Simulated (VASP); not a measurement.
# Be (P6_3/mmc) in VASP: notebook

Be is run at these levels: PBEsol; tasks: single point, relaxation of cell and atoms.

All numbers are computed with VASP 6.6.1; they aren't measurements. Logs are shortened: lines on timing, memory, paths and dates and some standing lists are left out, and cuts for length are marked.

## 1. The cell of the first run

It takes space group P6_3/mmc (No. 194, hexagonal). The conventional cell has a = 2.254 Å, b = 2.254 Å, c = 3.561 Å, α = 90.00°, β = 90.00°, γ = 120.00°. Within 2.9 Å of Be (site symmetry -6m2) lie 12 Be at 2.21 to 2.25 Å.

## 2. Single point, PBEsol

File INCAR:

```
PREC = Accurate
ENCUT = 520
EDIFF = 1E-6
ISMEAR = -1
SIGMA = 0.05
LREAL = False
LASPH = True
NELM = 60
ALGO = Normal
ISIF = 2
LWAVE = False
LCHARG = False
GGA = PS
NBANDS = 9
```

File KPOINTS:

```
Automatic mesh
0
Gamma
  25 25 14
```

File POSCAR:

```
Be
1.0
    2.2540644395      0.0000000000      0.0000000000
   -1.1270322198      1.9520770664      0.0000000000
    0.0000000000      0.0000000000      3.5608162116
Be
2
Direct
    0.3333333333      0.6666666667      0.2500000000
    0.6666666667      0.3333333333      0.7500000000
```

Potentials or basis: VASP PAW PBE potentials, release 64 (Be).

The run is started by

```sh
$ cat potpaw_PBE.64/Be/POTCAR > POTCAR
$ mpirun -np 1 vasp_std > vasp.out
```

OUTCAR:

```text
PREC = Accurate
   ENCUT = 520
   EDIFF = 1E-6
   ISMEAR = -1
   LREAL = False
   LASPH = True
   NELM = 60
   ISIF = 2
   GGA = PS

 ion  position               nearest neighbor table
   1  0.333  0.667  0.250-   2 2.21   2 2.21   2 2.21   2 2.21   2 2.21   2 2.21
   2  0.667  0.333  0.750-   1 2.21   1 2.21   1 2.21   1 2.21   1 2.21   1 2.21

  LATTYP: Found a hexagonal cell.
 ALAT       =     2.2540644395
 C/A-ratio  =     1.5797313285

  Lattice vectors:

 A1 = (   2.2540644395,   0.0000000000,   0.0000000000)
 A2 = (  -1.1270322198,   1.9520770664,   0.0000000000)
 A3 = (   0.0000000000,   0.0000000000,   3.5608162116)

Analysis of symmetry for initial positions (statically):
=====================================================================
 Subroutine PRICEL returns:
 Original cell was already a primitive cell.

 Routine SETGRP: Setting up the symmetry group for a
 hexagonal supercell.

 Subroutine GETGRP returns: Found 24 space group operations
 (whereof 12 operations were pure point group operations)
 out of a pool of 24 trial point group operations.

The static configuration has the point symmetry D_3d.
 The point group associated with its full space group is D_6h.

Analysis of symmetry for dynamics (positions and initial velocities):
=====================================================================
 Subroutine PRICEL returns:
 Original cell was already a primitive cell.

 Routine SETGRP: Setting up the symmetry group for a
 hexagonal supercell.

 Subroutine GETGRP returns: Found 24 space group operations
 (whereof 12 operations were pure point group operations)
 out of a pool of 24 trial point group operations.

The dynamic configuration has the point symmetry D_3d.
 The point group associated with its full space group is D_6h.

 Subroutine INISYM returns: Found 24 space group operations
 (whereof 12 operations are pure point group operations),
 and found     1 'primitive' translations

----------------------------------------------------------------------------------------

                                     Primitive cell

  volume of cell :      15.6680

  direct lattice vectors                    reciprocal lattice vectors
     2.254064440  0.000000000  0.000000000     0.443643040  0.256137429  0.000000000
    -1.127032220  1.952077066  0.000000000     0.000000000  0.512274857  0.000000000
     0.000000000  0.000000000  3.560816212     0.000000000  0.000000000  0.280834489

  length of vectors
     2.254064440  2.254064440  3.560816212     0.512274857  0.512274857  0.280834489

  position of ions in fractional coordinates (direct lattice)
     0.333333333  0.666666667  0.250000000
     0.666666667  0.333333333  0.750000000

  ion indices of the primitive-cell ions
   primitive index   ion index
                 1           1
                 2           2

----------------------------------------------------------------------------------------

 KPOINTS: Automatic mesh

Automatic generation of k-mesh.
 Grid dimensions read from file:
 generate k-points for:   25   25   14

 Generating k-lattice:

  Cartesian coordinates                     Fractional coordinates (reciprocal lattice)
     0.017745722  0.010245497  0.000000000     0.040000000  0.000000000  0.000000000
     0.000000000  0.020490994  0.000000000     0.000000000  0.040000000  0.000000000
     0.000000000  0.000000000  0.020059606     0.000000000  0.000000000  0.071428571

  Length of vectors
     0.020490994  0.020490994  0.020059606

  Shift w.r.t. Gamma in fractional coordinates (k-lattice)
     0.000000000  0.000000000  0.000000000

 Subroutine IBZKPT returns following result:
 ===========================================

 Found    520 irreducible k-points:

 Following reciprocal coordinates:
            Coordinates               Weight
  0.000000  0.000000  0.000000      1.000000
  0.040000  0.000000  0.000000      6.000000
  0.080000  0.000000  0.000000      6.000000
  0.120000  0.000000  0.000000      6.000000
  0.160000  0.000000  0.000000      6.000000
  0.200000  0.000000  0.000000      6.000000
[... 16 lines left out ...]
  0.400000  0.040000  0.000000     12.000000
  0.440000  0.040000  0.000000     12.000000
 [... further k-points ...]
   k-points           NKPTS =    520   k-points in BZ     NKDIM =    520   number of bands    NBANDS=      9
   number of dos      NEDOS =    301   number of ions     NIONS =      2
   total plane-waves  NPLWV =   9072
   dimension x,y,z NGX =    18 NGY =   18 NGZ =   28
   dimension x,y,z NGXF=    36 NGYF=   36 NGZF=   56
   ions per type =               2
   NGX,Y,Z   is equivalent  to a cutoff of  13.28, 13.28, 13.07 a.u.
   NGXF,Y,Z  is equivalent  to a cutoff of  26.55, 26.55, 26.15 a.u.
 SYSTEM =  unknown system
   PREC   = accura    normal or accurate (medium, high low for compatibility)
   ISTART =      0    job   : 0-new  1-cont  2-samecut
   ICHARG =      2    charge: 1-file 2-atom 10-const
   ISPIN  =      1    spin polarized calculation?
   LNONCOLLINEAR =      F non collinear calculations
   LSORBIT =      F    spin-orbit coupling
   LASPH  =      T    aspherical Exc in radial PAW
   ENCUT  =  520.0 eV  38.22 Ry    6.18 a.u.   4.19  4.19  6.62*2*pi/ulx,y,z
   NELM   =     60;   NELMIN=  2; NELMDL= -5     # of ELM steps
   EDIFF  = 0.1E-05   stopping-criterion for ELM
   LREAL  =      F    real-space projection
   EDIFFG = 0.1E-04   stopping-criterion for IOM
   NSW    =      0    number of steps for IOM
   IBRION =     -1    ionic relax: 0-MD 1-quasi-New 2-CG
   NFREE  =      0    steps in history (QN), initial steepest desc. (CG)
   ISIF   =      2    stress and relaxation
   ISYM   =      2    0-nonsym 1-usesym 2-fastsym
   POTIM  = 0.5000    time-step for ionic-motion
   TEBEG  =    0.0;   TEEND  =   0.0 temperature during run
   PSTRESS=    0.0 pullay stress
   NELECT =       4.0000    total number of electrons
   NUPDOWN=      -1.0000    fix difference up-down
   EMIN   =  10.00;   EMAX   =-10.00  energy-range for DOS
   EFERMI =   0.00;   METHOD = LEGACY
   ISMEAR =    -1;   SIGMA  =   0.05  broadening in eV -4-tet -1-fermi 0-gaus
   EFERMI_NEDOS =   21; number of points for ismear=-14 and -15
   IALGO  =     38    algorithm
   IMIX   =      4    mixing-type and parameters
     AMIX     =   0.40;   BMIX     =  1.00
     AMIX_MAG =   1.60;   BMIX_MAG =  1.00
  volume/ion in A,a.u.               =       7.83        52.87
  Fermi-wavevector in a.u.,A,eV,Ry     =   1.038542  1.962559 14.674816  1.078569
  Thomas-Fermi vector in A             =   2.173031
   LORBIT       =      0    0 simple, 1 ext, 2 COOP (PROOUT), +10 PAW based schemes
   GGA     = PS    functional components
   LHFCALC =     F    Hartree Fock is set to
   AEXX    =    0.0000 exact exchange contribution
   IVDW    =     0    specifies the selected vdW correction
   LEPSILON=     F    determine dielectric tensor
   LRPA    =     F    only Hartree local field effects (RPA)
 non-spin polarized calculation
  energy-cutoff  :      520.00
  volume of cell :       15.67
 maximum number of plane-waves:       446
 NGX is ok and might be reduce to    18

 number of electron       4.0000000 magnetization

 Free energy of the ion-electron system (eV)
  ---------------------------------------------------
  ext. energy  EPLUGINS =         0.00000000
  ---------------------------------------------------
  free energy    TOTEN  =        -7.99565674 eV

  energy without entropy =       -7.99394421  energy(sigma->0) =       -7.99480047

 E-fermi :   7.1989     XC(G=0): -10.6383

 val. band max:        7.1950017172   @ k =   0.2800   0.2800   0.0714
 cond. band min:       7.2021395586   @ k =   0.3600   0.2800   0.2143
 fundamental gap:      0.0071378414
 Fermi energy:         7.1989226303

 k-point     1 :       0.0000    0.0000    0.0000
  band No.  band energies     occupation
      1      -4.3034      2.00000
      2       2.5675      2.00000
      3       8.1928      0.00000
      4      23.2658      0.00000
      5      23.2658      0.00000
      6      26.1126      0.00000
      7      26.1126      0.00000
      8      28.1067      0.00000
      9      34.3866      0.00000

 k-point     2 :       0.0400    0.0000    0.0000
  band No.  band energies     occupation
      1      -4.2573      2.00000
      2       2.6284      2.00000
      3       8.2061      0.00000
      4      22.8656      0.00000
      5      22.9499      0.00000
      6      26.1195      0.00000
      7      26.2917      0.00000
      8      28.0254      0.00000
      9      33.4706      0.00000

 k-point     3 :       0.0800    0.0000    0.0000
  band No.  band energies     occupation
      1      -4.1189      2.00000
      2       2.8109      2.00000
      3       8.2448      0.00000
      4      21.8053      0.00000
      5      22.2279      0.00000
      6      26.1115      0.00000
      7      26.5845      0.00000
      8      27.7582      0.00000
      9      32.0172      0.00000

 k-point     4 :       0.1200    0.0000    0.0000
  band No.  band energies     occupation
      1      -3.8882      2.00000
      2       3.1149      2.00000
      3       8.3035      0.00000
      4      20.3539      0.00000
      5      21.3727      0.00000
      6      26.0395      0.00000
      7      26.7037      0.00000
      8      27.2364      0.00000
      9      30.4119      0.00000
[... 205 lines left out ...]
 k-point    22 :       0.3600    0.0400    0.0000
  band No.  band energies     occupation
      1      -0.1299      2.00000
      2       6.5670      1.99999
      3       7.9947      0.00000
      4      13.2164      0.00000
      5      16.6258      0.00000
      6      17.3475      0.00000
      7      19.7470      0.00000
      8      24.4742      0.00000
      9      27.2400      0.00000

 k-point    23 :       0.4000    0.0400    0.0000
  band No.  band energies     occupation
      1       0.7407      2.00000
      2       5.5309      2.00000
      3       9.1080      0.00000
      4      13.3972      0.00000
      5      15.7169      0.00000
      6      16.1678      0.00000
      7      18.8802      0.00000
      8      24.2544      0.00000
      9      27.2387      0.00000

 k-point    24 :       0.4400    0.0400    0.0000
  band No.  band energies     occupation
      1       1.5991      2.00000
      2       4.5340      2.00000
      3      10.1889      0.00000
      4      13.6979      0.00000
      5      14.3197      0.00000
      6      15.7637      0.00000
      7      18.3292      0.00000
      8      24.1196      0.00000
      9      27.2420      0.00000

 [... further k-points ...]

------------------------ aborting loop because EDIFF is reached ----------------------------------------

  FORCE on cell =-STRESS in cart. coord.  units (eV):
  Direction    XX          YY          ZZ          XY          YZ          ZX
  --------------------------------------------------------------------------------------
  -------------------------------------------------------------------------------------
  Total        0.0338525      0.0338525      0.0406494     -0.0000000      0.0000000     -0.0000000
  in kB        3.4616935      3.4616935      4.1567310     -0.0000000      0.0000000     -0.0000000
  external PRESSURE =       3.6933727 kB  Pullay stress =       0.0000000 kB

 VOLUME and BASIS-vectors are now :
 -----------------------------------------------------------------------------
  energy-cutoff  :      520.00
  volume of cell :       15.67
      direct lattice vectors                 reciprocal lattice vectors
     2.254064440  0.000000000  0.000000000     0.443643040  0.256137429  0.000000000
    -1.127032220  1.952077066  0.000000000     0.000000000  0.512274857  0.000000000
     0.000000000  0.000000000  3.560816212     0.000000000  0.000000000  0.280834489

 POSITION                                       TOTAL-FORCE (eV/Angst)
 -----------------------------------------------------------------------------------
     -0.00000      1.30138      0.89020         0.000000     -0.000000      0.000000
      1.12703      0.65069      2.67061        -0.000000      0.000000      0.000000
 -----------------------------------------------------------------------------------
    total drift:                                0.000000     -0.000000      0.000000

  FREE ENERGIE OF THE ION-ELECTRON SYSTEM (eV)
  ---------------------------------------------------
  free  energy   TOTEN  =        -7.9956567390 eV

  energy  without entropy=       -7.9939442057  energy(sigma->0) =       -7.99480047
```

Wall time 28 s (1 thread of Intel Xeon Platinum 8488C (Sapphire Rapids), shared host); peak memory 0.17 GiB.

Results:

```
Free energy            : -7.9957 eV
Pressure               : 0.4 GPa
Band gap on the k mesh : zero (bands 2 and 3 overlap by 1.79 eV)
```

Caveat: the PAW data sets were made with another functional, which shifts forces and pressure a little.

(Part 1 of 2 ends here.)
